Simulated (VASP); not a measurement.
# I (Cmce) in VASP: further runs

Aim: see how the results for I move with the level of theory and the settings. Levels: revPBE, BLYP. Tasks: relaxation of cell and atoms.

Everything below comes from runs of VASP 6.6.1. Logs are shortened: lines on timing, memory, paths and dates and some standing lists are left out, and cuts for length are marked.

## 1. The cell of the first run

The structure is orthorhombic, space group Cmce (No. 64). Conventional cell: a = 7.270 Å, b = 4.790 Å, c = 9.793 Å, α = 90.00°, β = 90.00°, γ = 90.00°. Within 3.6 Å of I (site symmetry m) lie 3 I at 2.68 to 3.56 Å.

## 2. Relaxation of cell and atoms, revPBE

Contents of INCAR:

```
SYSTEM = I
PREC     = Accurate       ! precision mode
ENCUT    = 600            ! plane-wave cutoff, eV
EDIFF    = 1E-6           ! SCF threshold, eV
ISMEAR   = -1             ! smearing method
SIGMA    = 0.05           ! smearing width, eV
LREAL    = .FALSE.        ! projectors in reciprocal space
LASPH    = .TRUE.         ! aspherical terms in the spheres
NELM     = 60             ! most SCF steps
ALGO     = Normal         ! electronic algorithm
ISIF     = 3              ! what is computed and relaxed
LWAVE    = .FALSE.        ! write WAVECAR
LCHARG   = .FALSE.        ! write CHGCAR
GGA      = RE             ! functional
IBRION   = 2              ! ionic algorithm
NSW      = 60             ! ionic steps
EDIFFG   = -0.01          ! ionic threshold
```

Contents of KPOINTS:

```
Automatic mesh
0
G
  7 7 3
  0 0 0
```

Contents of POSCAR:

```
I
1.0
    3.6350350000     -2.3950200000      0.0000000000
    3.6350350000      2.3950200000      0.0000000000
    0.0000000000      0.0000000000      9.7934400000
I
4
Direct
    0.6493000000      0.3507000000      0.3844000000
    0.1493000000      0.8507000000      0.1156000000
    0.3507000000      0.6493000000      0.6156000000
    0.8507000000      0.1493000000      0.8844000000
```

Potentials or basis: VASP PAW PBE potentials, release 64 (I).

Started as:

```bash
cat potpaw_PBE.64/I/POTCAR > POTCAR
mpirun -np 1 vasp_std > vasp.out
```

OUTCAR:

```text
SYSTEM = I
   PREC = Accurate
   ENCUT = 600
   EDIFF = 1E-6
   ISMEAR = -1
   LREAL = .FALSE.
   LASPH = .TRUE.
   NELM = 60
   ISIF = 3
   GGA = RE
   IBRION = 2
   NSW = 60
   EDIFFG = -0.01

 ion  position               nearest neighbor table
   1  0.649  0.351  0.384-   3 2.68   2 3.56   2 3.56
   2  0.149  0.851  0.116-   4 2.68   1 3.56   1 3.56
   3  0.351  0.649  0.616-   1 2.68   4 3.56   4 3.56
   4  0.851  0.149  0.884-   2 2.68   3 3.56   3 3.56

  LATTYP: Found a base centered orthorhombic cell.
 ALAT       =     4.7900400000
 B/A-ratio  =     1.5177472422
 C/A-ratio  =     2.0445424255

  Lattice vectors:

 A1 = (  -3.6350350000,  -2.3950200000,   0.0000000000)
 A2 = (   3.6350350000,  -2.3950200000,   0.0000000000)
 A3 = (   0.0000000000,   0.0000000000,   9.7934400000)

Analysis of symmetry for initial positions (statically):
=====================================================================
 Subroutine PRICEL returns:
 Original cell was already a primitive cell.

 Routine SETGRP: Setting up the symmetry group for a
 base centered orthorhombic supercell.

 Subroutine GETGRP returns: Found  8 space group operations
 (whereof  4 operations were pure point group operations)
 out of a pool of  8 trial point group operations.

The static configuration has the point symmetry C_2h.
 The point group associated with its full space group is D_2h.

Analysis of symmetry for dynamics (positions and initial velocities):
=====================================================================
 Subroutine PRICEL returns:
 Original cell was already a primitive cell.

 Routine SETGRP: Setting up the symmetry group for a
 base centered orthorhombic supercell.

 Subroutine GETGRP returns: Found  8 space group operations
 (whereof  4 operations were pure point group operations)
 out of a pool of  8 trial point group operations.

The dynamic configuration has the point symmetry C_2h.
 The point group associated with its full space group is D_2h.

 Subroutine INISYM returns: Found  8 space group operations
 (whereof  4 operations are pure point group operations),
 and found     1 'primitive' translations

----------------------------------------------------------------------------------------

                                     Primitive cell

  volume of cell :     170.5230

  direct lattice vectors                    reciprocal lattice vectors
     3.635035000 -2.395020000  0.000000000     0.137550257 -0.208766524  0.000000000
     3.635035000  2.395020000  0.000000000     0.137550257  0.208766524  0.000000000
     0.000000000  0.000000000  9.793440000     0.000000000  0.000000000  0.102109167

  length of vectors
     4.353113857  4.353113857  9.793440000     0.250007070  0.250007070  0.102109167

  position of ions in fractional coordinates (direct lattice)
     0.649300000  0.350700000  0.384400000
     0.149300000  0.850700000  0.115600000
     0.350700000  0.649300000  0.615600000
     0.850700000  0.149300000  0.884400000

  ion indices of the primitive-cell ions
   primitive index   ion index
                 1           1
                 2           2
                 3           3
                 4           4

----------------------------------------------------------------------------------------

 KPOINTS: Automatic mesh

Automatic generation of k-mesh.
 Grid dimensions read from file:
 generate k-points for:    7    7    3

 Generating k-lattice:

  Cartesian coordinates                     Fractional coordinates (reciprocal lattice)
     0.019650037 -0.029823789  0.000000000     0.142857143  0.000000000  0.000000000
     0.019650037  0.029823789  0.000000000     0.000000000  0.142857143  0.000000000
     0.000000000  0.000000000  0.034036389     0.000000000  0.000000000  0.333333333

  Length of vectors
     0.035715296  0.035715296  0.034036389

  Shift w.r.t. Gamma in fractional coordinates (k-lattice)
     0.000000000  0.000000000  0.000000000

 Subroutine IBZKPT returns following result:
 ===========================================

 Found     32 irreducible k-points:

 Following reciprocal coordinates:
            Coordinates               Weight
  0.000000  0.000000  0.000000      1.000000
  0.142857  0.000000  0.000000      4.000000
  0.285714  0.000000  0.000000      4.000000
  0.428571  0.000000  0.000000      4.000000
  0.142857  0.142857  0.000000      2.000000
  0.285714  0.142857  0.000000      4.000000
[... 16 lines left out ...]
  0.428571  0.142857  0.333333      8.000000
 -0.428571  0.142857  0.333333      8.000000
 [... further k-points ...]
   k-points           NKPTS =     32   k-points in BZ     NKDIM =     32   number of bands    NBANDS=     18
   number of dos      NEDOS =    301   number of ions     NIONS =      4
   total plane-waves  NPLWV = 103680
   dimension x,y,z NGX =    36 NGY =   36 NGZ =   80
   dimension x,y,z NGXF=    72 NGYF=   72 NGZF=  160
   ions per type =               4
   NGX,Y,Z   is equivalent  to a cutoff of  13.75, 13.75, 13.58 a.u.
   NGXF,Y,Z  is equivalent  to a cutoff of  27.50, 27.50, 27.16 a.u.
 SYSTEM =  I
   PREC   = accura    normal or accurate (medium, high low for compatibility)
   ISTART =      0    job   : 0-new  1-cont  2-samecut
   ICHARG =      2    charge: 1-file 2-atom 10-const
   ISPIN  =      1    spin polarized calculation?
   LNONCOLLINEAR =      F non collinear calculations
   LSORBIT =      F    spin-orbit coupling
   LASPH  =      T    aspherical Exc in radial PAW
   ENCUT  =  600.0 eV  44.10 Ry    6.64 a.u.   8.69  8.69 19.56*2*pi/ulx,y,z
   NELM   =     60;   NELMIN=  2; NELMDL= -5     # of ELM steps
   EDIFF  = 0.1E-05   stopping-criterion for ELM
   LREAL  =      F    real-space projection
   EDIFFG = -.1E-01   stopping-criterion for IOM
   NSW    =     60    number of steps for IOM
   IBRION =      2    ionic relax: 0-MD 1-quasi-New 2-CG
   NFREE  =      1    steps in history (QN), initial steepest desc. (CG)
   ISIF   =      3    stress and relaxation
   ISYM   =      2    0-nonsym 1-usesym 2-fastsym
   POTIM  = 0.5000    time-step for ionic-motion
   TEBEG  =    0.0;   TEEND  =   0.0 temperature during run
   PSTRESS=    0.0 pullay stress
   NELECT =      28.0000    total number of electrons
   NUPDOWN=      -1.0000    fix difference up-down
   EMIN   =  10.00;   EMAX   =-10.00  energy-range for DOS
   EFERMI =   0.00;   METHOD = LEGACY
   ISMEAR =    -1;   SIGMA  =   0.05  broadening in eV -4-tet -1-fermi 0-gaus
   EFERMI_NEDOS =   21; number of points for ismear=-14 and -15
   IALGO  =     38    algorithm
   IMIX   =      4    mixing-type and parameters
     AMIX     =   0.40;   BMIX     =  1.00
     AMIX_MAG =   1.60;   BMIX_MAG =  1.00
  volume/ion in A,a.u.               =      42.63       287.69
  Fermi-wavevector in a.u.,A,eV,Ry     =   0.896465  1.694073 10.934307  0.803649
  Thomas-Fermi vector in A             =   2.018926
   LORBIT       =      0    0 simple, 1 ext, 2 COOP (PROOUT), +10 PAW based schemes
   GGA     = RE    functional components
   LHFCALC =     F    Hartree Fock is set to
   AEXX    =    0.0000 exact exchange contribution
   IVDW    =     0    specifies the selected vdW correction
   LEPSILON=     F    determine dielectric tensor
   LRPA    =     F    only Hartree local field effects (RPA)
 conjugate gradient relaxation of ions
 non-spin polarized calculation
  energy-cutoff  :      600.00
  volume of cell :      170.52
 maximum number of plane-waves:      5729
   NGX = 17   NGY = 17   NGZ = 39

--------------------------------------- Ionic step        1  -------------------------------------------

 number of electron      28.0000000 magnetization

 Free energy of the ion-electron system (eV)
  ---------------------------------------------------
  ext. energy  EPLUGINS =         0.00000000
  ---------------------------------------------------
  free energy    TOTEN  =        -4.83527215 eV

  energy without entropy =       -4.83527185  energy(sigma->0) =       -4.83527200

------------------------ aborting loop because EDIFF is reached ----------------------------------------

  FORCE on cell =-STRESS in cart. coord.  units (eV):
  Direction    XX          YY          ZZ          XY          YZ          ZX
  --------------------------------------------------------------------------------------
  -------------------------------------------------------------------------------------
  Total        2.3866307      2.5121177      3.9300578      0.0000000     -0.0000000      0.0000000
  in kB       22.4239858     23.6030194     36.9255110      0.0000000     -0.0000000      0.0000000
  external PRESSURE =      27.6508387 kB  Pullay stress =       0.0000000 kB
[... 95 lines left out ...]
  FREE ENERGIE OF THE ION-ELECTRON SYSTEM (eV)
  ---------------------------------------------------
  free  energy   TOTEN  =        -4.9678920141 eV

  energy  without entropy=       -4.9678873027  energy(sigma->0) =       -4.96788966

 E-fermi :   0.1193     XC(G=0):  -5.8969

 val. band max:       -0.5235621118   @ k =   0.4286   0.4286   0.0000
 cond. band min:       0.7866515337   @ k =   0.0000   0.0000   0.3333
 fundamental gap:      1.3102136456
 Fermi energy:         0.1193091869

 k-point     1 :       0.0000    0.0000    0.0000
  band No.  band energies     occupation
      1     -13.3738      2.00000
      2     -12.9242      2.00000
      3     -11.7603      2.00000
      4     -11.0109      2.00000
      5      -4.3314      2.00000
      6      -3.6408      2.00000
[... 481 lines left out ...]
      5      -4.2995      2.00000
      6      -4.2123      2.00000
[... 10 lines left out ...]
     17       5.7661      0.00000
     18       5.8535      0.00000

 [... further k-points ...]

[... ionic steps 4 to 26 ...]

--------------------------------------- Ionic step       27  -------------------------------------------

 number of electron      28.0000002 magnetization

------------------------ aborting loop because EDIFF is reached ----------------------------------------
[... 71 lines left out ...]
--------------------------------------- Ionic step       29  -------------------------------------------

 number of electron      27.9999993 magnetization

 Free energy of the ion-electron system (eV)
  ---------------------------------------------------
  ext. energy  EPLUGINS =         0.00000000
  ---------------------------------------------------
  free energy    TOTEN  =        -5.30216364 eV

  energy without entropy =       -5.30216191  energy(sigma->0) =       -5.30216277

 E-fermi :  -0.4736     XC(G=0):  -5.4878

 val. band max:       -1.0720675539   @ k =   0.0000   0.0000   0.0000
 cond. band min:       0.1314038946   @ k =   0.0000   0.0000   0.0000
 fundamental gap:      1.2034714485
 Fermi energy:        -0.4736112576

 k-point     1 :       0.0000    0.0000    0.0000
  band No.  band energies     occupation
      1     -13.9923      2.00000
      2     -13.5173      2.00000
      3     -12.3848      2.00000
      4     -11.5536      2.00000
      5      -5.0375      2.00000
      6      -4.0814      2.00000
[... 481 lines left out ...]
      5      -4.9554      2.00000
      6      -4.8453      2.00000
[... 10 lines left out ...]
     17       5.1147      0.00000
     18       5.2237      0.00000

 [... further k-points ...]

------------------------ aborting loop because EDIFF is reached ----------------------------------------

  FORCE on cell =-STRESS in cart. coord.  units (eV):
  Direction    XX          YY          ZZ          XY          YZ          ZX
  --------------------------------------------------------------------------------------
  -------------------------------------------------------------------------------------
  Total        0.0040875      0.0012445      0.0114448      0.0000000      0.0000000      0.0000000
  in kB        0.0226969      0.0069103      0.0635495      0.0000000      0.0000000      0.0000000
  external PRESSURE =       0.0310522 kB  Pullay stress =       0.0000000 kB
[... 19 lines left out ...]
  FREE ENERGIE OF THE ION-ELECTRON SYSTEM (eV)
  ---------------------------------------------------
  free  energy   TOTEN  =        -5.3021636436 eV

  energy  without entropy=       -5.3021619060  energy(sigma->0) =       -5.30216277

 reached required accuracy - stopping structural energy minimisation
```

It took 16 min on 1 thread of Intel Xeon 6975P-C (Granite Rapids), shared host; peak memory 0.38 GiB.

Results:

```yaml
Free_energy: -5.3022 eV
Relaxed_volume: 72.14 Å³/atom
Relaxed_cell: a = 6.417 Å, b = 6.417 Å, c = 9.895 Å, α = 90.00°, β = 90.00°, γ = 45.09°
Space_group_after_relaxing_to_0.1_Å: Cmce (No. 64)
Energy_gained_by_relaxing: 116.7 meV/atom
Ionic_steps: 29
Pressure_after_relaxing: 0.0 GPa
Largest_force_after_relaxing: 0.008 eV/Å
Band_gap_on_the_k_mesh: 1.20 eV
```

Forces on the atoms (eV/Å):
```
I    0.000  0.000  0.008
I    0.000  0.000 -0.008
I    0.000  0.000 -0.008
I    0.000  0.000  0.008
```

Step by step:
```csv
step,energy change (eV),largest force (eV/Å),pressure (GPa),volume (Å³)
1,0.0000,0.8255,2.77,170.52
2,-0.0927,0.4709,-0.68,189.31
3,-0.1326,0.1436,0.33,181.95
4,-0.1929,0.1192,0.26,187.13
5,-0.3153,0.0519,0.20,202.64
6,-0.4130,0.0917,0.35,233.45
7,-0.4196,0.1413,0.42,244.58
8,-0.3532,0.5657,-0.96,275.19
9,-0.4304,0.1136,-0.04,252.39
10,-0.4415,0.0902,-0.09,259.19
11,-0.4554,0.0483,-0.18,277.82
12,-0.4239,0.5328,0.73,273.68
13,-0.4584,0.0796,0.01,276.90
14,-0.4625,0.0485,0.02,276.47
15,-0.4628,0.0592,0.10,274.96
16,-0.4649,0.0157,0.05,275.77
17,-0.4649,0.0169,0.05,275.70
18,-0.4631,0.1101,-0.16,279.14
19,-0.4652,0.0295,0.00,276.54
20,-0.4657,0.0079,0.00,277.90
21,-0.4659,0.0133,0.00,279.23
22,-0.4662,0.0108,0.00,280.24
23,-0.4666,0.0049,0.00,283.23
24,-0.4663,0.0147,0.00,289.13
25,-0.4667,0.0055,0.00,284.98
26,-0.4662,0.0500,0.10,285.69
27,-0.4667,0.0085,0.02,285.14
28,-0.4668,0.0041,0.02,286.08
29,-0.4669,0.0076,0.00,288.54
```

Final structure:
```cif
data_structure
_symmetry_space_group_name_H-M 'P 1'
_symmetry_Int_Tables_number 1
_cell_length_a 6.4168
_cell_length_b 6.4168
_cell_length_c 9.8949
_cell_angle_alpha 90.000
_cell_angle_beta 90.000
_cell_angle_gamma 45.090
_cell_volume 288.54
loop_
_atom_site_label
_atom_site_type_symbol
_atom_site_fract_x
_atom_site_fract_y
_atom_site_fract_z
_atom_site_occupancy
I1 I 0.64555 0.35445 0.37896 1
I2 I 0.14555 0.85445 0.12104 1
I3 I 0.35445 0.64555 0.62104 1
I4 I 0.85445 0.14555 0.87896 1
```

Caveat: the volume moved by over 15 % at a fixed basis, so the end points are rough; this functional lacks dispersion, which holds the molecules together, so the pressure and a relaxed volume are unreliable; the PAW data sets were made with another functional, which shifts forces and pressure a little; spin-orbit coupling is left out, which moves the levels of the heavy elements. A k mesh can miss the band edges.

## 3. Relaxation of cell and atoms, BLYP

Contents of INCAR:

```
PREC = Accurate
ENCUT = 600
EDIFF = 1E-6
ISMEAR = -1
SIGMA = 0.05
LREAL = False
LASPH = True
NELM = 60
ALGO = Normal
ISIF = 3
LWAVE = False
LCHARG = False
GGA = B5
ALDAX = 1.0
AGGAX = 1.0
AGGAC = 1.0
ALDAC = 0.0
IBRION = 2
NSW = 60
EDIFFG = -0.01
```

Contents of KPOINTS:

```
regular mesh
0
Gamma
  7 7 3
```

POSCAR is that of step 2.

Potentials or basis: VASP PAW PBE potentials, release 64 (I).

Started as:

```bash
cat potpaw_PBE.64/I/POTCAR > POTCAR
mpirun -np 1 vasp_std > vasp.out
```

Run time: 41 min. Hardware: 1 thread of Intel Xeon 6975P-C (Granite Rapids), shared host; peak memory 0.38 GiB.

The run converged. Its results:

```yaml
Free_energy: -4.8833 eV
Relaxed_volume: 79.08 Å³/atom
Relaxed_cell: a = 6.819 Å, b = 6.819 Å, c = 10.029 Å, α = 90.00°, β = 90.00°, γ = 42.71°
Space_group_after_relaxing_to_0.1_Å: Cmce (No. 64)
Energy_gained_by_relaxing: 148.9 meV/atom
Ionic_steps: 55
Pressure_after_relaxing: 0.0 GPa
Band_gap_on_the_k_mesh: 1.04 eV
```

Forces on the atoms (eV/Å):
```
I    0.000  0.003  0.001
I    0.000  0.003 -0.001
I    0.000 -0.003 -0.001
I    0.000 -0.003  0.001
```

The path:
```
step  energy change (eV)  largest force (eV/Å)  pressure (GPa)  volume (Å³)
   1              0.0000                1.1209            3.94       170.52
   3             -0.2561                0.1414            0.45       186.46
   5             -0.4444                0.0445            0.18       208.99
   7             -0.5263                0.2216            0.39       251.22
   9             -0.5399                0.0411           -0.08       259.74
  11             -0.5503                0.0421           -0.06       262.54
  13             -0.5667                0.1582            0.05       286.06
  15             -0.5621                0.3071            0.62       280.43
  17             -0.5872                0.0465            0.05       289.33
  19             -0.5880                0.0519           -0.11       295.62
  21             -0.5893                0.0211           -0.05       294.79
  23             -0.5920                0.0473            0.04       303.04
  25             -0.5927                0.0254            0.04       302.10
  27             -0.5937                0.0223            0.06       305.56
  29             -0.5946                0.0108           -0.04       311.80
  31             -0.5945                0.0033            0.00       309.21
  33             -0.5946                0.0053           -0.02       310.67
  35             -0.5947                0.0055            0.00       310.65
  37             -0.5948                0.0126            0.01       310.50
  39             -0.5952                0.0154            0.00       311.38
  41             -0.5952                0.0229           -0.01       311.63
  43             -0.5953                0.0145            0.01       311.61
  45             -0.5953                0.0097            0.02       311.68
  47             -0.5956                0.0053            0.02       313.82
  49             -0.5956                0.0026            0.01       315.47
  51             -0.5957                0.0163           -0.03       317.46
  53             -0.5957                0.0091           -0.02       316.44
  55             -0.5958                0.0029            0.00       316.31
```

Final structure:
```
I
1.0
     6.35105   -2.48300    0.00000
     6.35105    2.48300    0.00000
     0.00000    0.00000   10.02907
I
4
Direct
  0.64835 0.35165 0.37893
  0.14835 0.85165 0.12107
  0.35165 0.64835 0.62107
  0.85165 0.14835 0.87893
```

Levels at points of the mesh, in eV from the valence-band top:
```tsv
k point	band 11	band 12	band 13	band 14	band 15	band 16	band 17	band 18
(0.00, 0.00, 0.00)	-1.08	-0.79	-0.36	0.00	1.04	1.65	4.66	5.71
```

Caveat: the volume moved by over 15 % at a fixed basis, so the end points are rough; this functional lacks dispersion, which holds the molecules together, so the pressure and a relaxed volume are unreliable; the PAW data sets were made with another functional, which shifts forces and pressure a little; spin-orbit coupling is left out, which moves the levels of the heavy elements.
